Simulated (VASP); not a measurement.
# NiO (Fm-3m) in VASP: notebook, part 2 of 2

VASP 6.6.1.

**4. Single point, PBE**

This run uses another cell than the first one, of 8.99 Å³/atom.

The input, INCAR:

```
PREC = Accurate ; ENCUT = 520
EDIFF = 1E-7 ; ISMEAR = 0
SIGMA = 0.05 ; LREAL = F
LASPH = T ; NELM = 60
ALGO = Normal ; ISIF = 2
LWAVE = F ; LCHARG = T
GGA = PE ; LELF = T
LVHAR = T ; NBANDS = 15
```

The input, KPOINTS:

```
regular mesh
0
Gamma
  14 14 14
```

The input, POSCAR:

```
NiO
1.0
    1.4705186668      0.8490043481      2.4013337130
   -1.4705186668      0.8490043481      2.4013337130
    0.0000000000     -1.6980086962      2.4013337130
Ni O
1 1
Direct
    1.0000000000      0.0000000000      0.0000000000
    0.5000000000      0.5000000000      0.5000000000
```

Potentials or basis: VASP PAW PBE potentials, release 64 (Ni, O).

The run is started by

```bash
cat potpaw_PBE.64/Ni/POTCAR potpaw_PBE.64/O/POTCAR > POTCAR
mpirun -np 1 vasp_std > vasp.out
```

OUTCAR:

```text
PREC = Accurate
   ENCUT = 520
   EDIFF = 1E-7
   ISMEAR = 0
   LREAL = F
   LASPH = T
   NELM = 60
   ISIF = 2
   GGA = PE

 ion  position               nearest neighbor table
   1  0.000  0.000  0.000-   2 2.08   2 2.08   2 2.08   2 2.08   2 2.08   2 2.08
   2  0.500  0.500  0.500-   1 2.08   1 2.08   1 2.08   1 2.08   1 2.08   1 2.08

  LATTYP: Found a face centered cubic cell.
 ALAT       =     4.1592396261

  Lattice vectors:

 A1 = (   1.4705186668,   0.8490043481,   2.4013337130)
 A2 = (  -1.4705186668,   0.8490043481,   2.4013337130)
 A3 = (   0.0000000000,  -1.6980086962,   2.4013337130)

Analysis of symmetry for initial positions (statically):
=====================================================================
 Subroutine PRICEL returns:
 Original cell was already a primitive cell.

 Routine SETGRP: Setting up the symmetry group for a
 face centered cubic supercell.

 Subroutine GETGRP returns: Found 48 space group operations
 (whereof 48 operations were pure point group operations)
 out of a pool of 48 trial point group operations.

The static configuration has the point symmetry O_h .

Analysis of symmetry for dynamics (positions and initial velocities):
=====================================================================
 Subroutine PRICEL returns:
 Original cell was already a primitive cell.

 Routine SETGRP: Setting up the symmetry group for a
 face centered cubic supercell.

 Subroutine GETGRP returns: Found 48 space group operations
 (whereof 48 operations were pure point group operations)
 out of a pool of 48 trial point group operations.

The dynamic configuration has the point symmetry O_h .

 Subroutine INISYM returns: Found 48 space group operations
 (whereof 48 operations are pure point group operations),
 and found     1 'primitive' translations

----------------------------------------------------------------------------------------

                                     Primitive cell

  volume of cell :      17.9881

  direct lattice vectors                    reciprocal lattice vectors
     1.470518667  0.849004348  2.401333713     0.340016085  0.196308378  0.138811749
    -1.470518667  0.849004348  2.401333713    -0.340016085  0.196308378  0.138811749
     0.000000000 -1.698008696  2.401333713     0.000000000 -0.392616756  0.138811749

  length of vectors
     2.941026544  2.941026544  2.941026544     0.416433211  0.416433211  0.416433211

  position of ions in fractional coordinates (direct lattice)
     0.000000000  0.000000000  0.000000000
     0.500000000  0.500000000  0.500000000

  ion indices of the primitive-cell ions
   primitive index   ion index
                 1           1
                 2           2

----------------------------------------------------------------------------------------

 KPOINTS: regular mesh

Automatic generation of k-mesh.
 Grid dimensions read from file:
 generate k-points for:   14   14   14

 Generating k-lattice:

  Cartesian coordinates                     Fractional coordinates (reciprocal lattice)
     0.024286863  0.014022027  0.009915125     0.071428571 -0.000000000  0.000000000
    -0.024286863  0.014022027  0.009915125    -0.000000000  0.071428571  0.000000000
     0.000000000 -0.028044054  0.009915125     0.000000000  0.000000000  0.071428571

  Length of vectors
     0.029745229  0.029745229  0.029745229

  Shift w.r.t. Gamma in fractional coordinates (k-lattice)
     0.000000000  0.000000000  0.000000000

 Subroutine IBZKPT returns following result:
 ===========================================

 Found    104 irreducible k-points:

 Following reciprocal coordinates:
            Coordinates               Weight
  0.000000  0.000000  0.000000      1.000000
  0.071429  0.000000  0.000000      8.000000
  0.142857  0.000000  0.000000      8.000000
  0.214286  0.000000 -0.000000      8.000000
  0.285714 -0.000000  0.000000      8.000000
  0.357143 -0.000000  0.000000      8.000000
[... 16 lines left out ...]
  0.214286  0.142857  0.000000     24.000000
  0.285714  0.142857 -0.000000     24.000000
 [... further k-points ...]
   k-points           NKPTS =    104   k-points in BZ     NKDIM =    104   number of bands    NBANDS=     15
   number of dos      NEDOS =    301   number of ions     NIONS =      2
   total plane-waves  NPLWV =  13824
   dimension x,y,z NGX =    24 NGY =   24 NGZ =   24
   dimension x,y,z NGXF=    48 NGYF=   48 NGZF=   48
   ions per type =               1   1
   NGX,Y,Z   is equivalent  to a cutoff of  13.57, 13.57, 13.57 a.u.
   NGXF,Y,Z  is equivalent  to a cutoff of  27.13, 27.13, 27.13 a.u.
 SYSTEM =  unknown system
   PREC   = accura    normal or accurate (medium, high low for compatibility)
   ISTART =      0    job   : 0-new  1-cont  2-samecut
   ICHARG =      2    charge: 1-file 2-atom 10-const
   ISPIN  =      1    spin polarized calculation?
   LNONCOLLINEAR =      F non collinear calculations
   LSORBIT =      F    spin-orbit coupling
   LASPH  =      T    aspherical Exc in radial PAW
   ENCUT  =  520.0 eV  38.22 Ry    6.18 a.u.   5.47  5.47  5.47*2*pi/ulx,y,z
   NELM   =     60;   NELMIN=  2; NELMDL= -5     # of ELM steps
   EDIFF  = 0.1E-06   stopping-criterion for ELM
   LREAL  =      F    real-space projection
   EDIFFG = 0.1E-05   stopping-criterion for IOM
   NSW    =      0    number of steps for IOM
   IBRION =     -1    ionic relax: 0-MD 1-quasi-New 2-CG
   NFREE  =      0    steps in history (QN), initial steepest desc. (CG)
   ISIF   =      2    stress and relaxation
   ISYM   =      2    0-nonsym 1-usesym 2-fastsym
   POTIM  = 0.5000    time-step for ionic-motion
   TEBEG  =    0.0;   TEEND  =   0.0 temperature during run
   PSTRESS=    0.0 pullay stress
   NELECT =      16.0000    total number of electrons
   NUPDOWN=      -1.0000    fix difference up-down
   EMIN   =  10.00;   EMAX   =-10.00  energy-range for DOS
   EFERMI =   0.00;   METHOD = LEGACY
   ISMEAR =     0;   SIGMA  =   0.05  broadening in eV -4-tet -1-fermi 0-gaus
   EFERMI_NEDOS =   21; number of points for ismear=-14 and -15
   IALGO  =     38    algorithm
   IMIX   =      4    mixing-type and parameters
     AMIX     =   0.40;   BMIX     =  1.00
     AMIX_MAG =   1.60;   BMIX_MAG =  1.00
  volume/ion in A,a.u.               =       8.99        60.69
  Fermi-wavevector in a.u.,A,eV,Ry     =   1.574418  2.975219 33.726019  2.478792
  Thomas-Fermi vector in A             =   2.675555
   LORBIT       =      0    0 simple, 1 ext, 2 COOP (PROOUT), +10 PAW based schemes
   GGA     = PE    functional components
   LHFCALC =     F    Hartree Fock is set to
   AEXX    =    0.0000 exact exchange contribution
   IVDW    =     0    specifies the selected vdW correction
   LEPSILON=     F    determine dielectric tensor
   LRPA    =     F    only Hartree local field effects (RPA)
 non-spin polarized calculation
 Gauss-broadening in eV      SIGMA  =   0.05
  energy-cutoff  :      520.00
  volume of cell :       17.99
 maximum number of plane-waves:       531
 NGX is ok and might be reduce to    24
   NGX = 11   NGY = 11   NGZ = 11

 number of electron      15.9999989 magnetization

 Free energy of the ion-electron system (eV)
  ---------------------------------------------------
  ext. energy  EPLUGINS =         0.00000000
  ---------------------------------------------------
  free energy    TOTEN  =       -11.38010112 eV

  energy without entropy =      -11.37694741  energy(sigma->0) =      -11.37852426

 E-fermi :   8.0178     XC(G=0): -12.7589

 val. band max:        8.0060396967   @ k =   0.2857   0.0714   0.0000
 cond. band min:       8.0178881362   @ k =  -0.3571   0.2857   0.1429
 fundamental gap:      0.0118484394
 Fermi energy:         8.0177965448

 k-point     1 :       0.0000    0.0000    0.0000
  band No.  band energies     occupation
      1     -12.5119      2.00000
      2       4.8954      2.00000
      3       4.8954      2.00000
      4       4.8954      2.00000
      5       6.1563      2.00000
      6       6.1563      2.00000
      7       6.1563      2.00000
      8       6.4890      2.00000
      9       6.4890      2.00000
     10       9.7616      0.00000
     11      25.9430      0.00000
     12      27.2533      0.00000
     13      27.2533      0.00000
     14      27.2534      0.00000
     15      30.8646      0.00000
[... 397 lines left out ...]
 k-point    24 :       0.2857    0.1429   -0.0000
  band No.  band energies     occupation
      1     -11.7914      2.00000
      2       1.6821      2.00000
      3       3.3784      2.00000
      4       3.6308      2.00000
      5       6.1102      2.00000
      6       6.7760      2.00000
      7       7.0347      2.00000
      8       7.5376      2.00000
      9       8.2099      0.00000
     10      13.1967      0.00000
     11      20.7897      0.00000
     12      22.7348      0.00000
     13      24.5762      0.00000
     14      26.9422      0.00000
     15      32.5798      0.00000

 [... further k-points ...]
[... 5 lines left out ...]
  --------------------------------------------------------------------------------------
  -------------------------------------------------------------------------------------
  Total        0.0143706      0.0143706      0.0143705     -0.0000000     -0.0000000      0.0000000
  in kB        1.2799768      1.2799768      1.2799627     -0.0000000     -0.0000000      0.0000000
  external PRESSURE =       1.2799721 kB  Pullay stress =       0.0000000 kB

 VOLUME and BASIS-vectors are now :
 -----------------------------------------------------------------------------
  energy-cutoff  :      520.00
  volume of cell :       17.99
      direct lattice vectors                 reciprocal lattice vectors
     1.470518667  0.849004348  2.401333713     0.340016085  0.196308378  0.138811749
    -1.470518667  0.849004348  2.401333713    -0.340016085  0.196308378  0.138811749
     0.000000000 -1.698008696  2.401333713     0.000000000 -0.392616756  0.138811749

 POSITION                                       TOTAL-FORCE (eV/Angst)
 -----------------------------------------------------------------------------------
      0.00000      0.00000      0.00000         0.000000      0.000000      0.000000
      0.00000      0.00000      3.60200        -0.000000     -0.000000     -0.000000
 -----------------------------------------------------------------------------------
    total drift:                               -0.000000      0.000000     -0.000000

  FREE ENERGIE OF THE ION-ELECTRON SYSTEM (eV)
  ---------------------------------------------------
  free  energy   TOTEN  =       -11.3801011215 eV

  energy  without entropy=      -11.3769474059  energy(sigma->0) =      -11.37852426
```

stdout:

```text
POSCAR found type information on POSCAR NiO
 POSCAR found :  2 types and       2 ions
 scaLAPACK will be used
 LDA part: xc-table for (Slater+PW92), standard interpolation
 POSCAR, INCAR and KPOINTS ok, starting setup
 FFT: planning ... GRIDC
 FFT: planning ... GRID_SOFT
 FFT: planning ... GRID
 WAVECAR not read
 entering main loop
```

It took 11 s on 1 thread of Intel Xeon 6975P-C (Granite Rapids), shared host; peak memory 0.15 GiB.

What came out:

```yaml
Free_energy: -11.3801 eV
Pressure: 0.1 GPa
Band_gap_on_the_k_mesh: zero (bands 8 and 9 overlap by 2.87 eV)
```

Caveat: the run has no spin polarisation; semilocal functionals often make such compounds metallic where correlation or magnetic order opens a gap, which also shifts bond lengths. Spin polarisation is off, so any magnetic state and its effect on volume and gap are missing.

**5. Summary**

| cell | gap on the mesh (eV) | pressure (GPa) |
| --- | --- | --- |
| a = 2.901 Å, angles 60.0°, 2 atoms | none | 9.4 |
| a = 2.921 Å, angles 60.0°, 2 atoms | none | 4.5 |
| a = 2.941 Å, angles 60.0°, 2 atoms | none | 0.1 |

Alike in all rows: task single point; level PBE; potentials or basis VASP PAW PBE potentials, release 64 (Ni, O); no spin polarisation; k mesh 14 × 14 × 14; cutoff (eV) 520; smearing gaussian 0.05 eV.

Caveats: the run has no spin polarisation; semilocal functionals often make such compounds metallic where correlation or magnetic order opens a gap, which also shifts bond lengths; the cell stands under pressure (at least some runs).

Absolute energies hang on the potentials; compare differences alone.
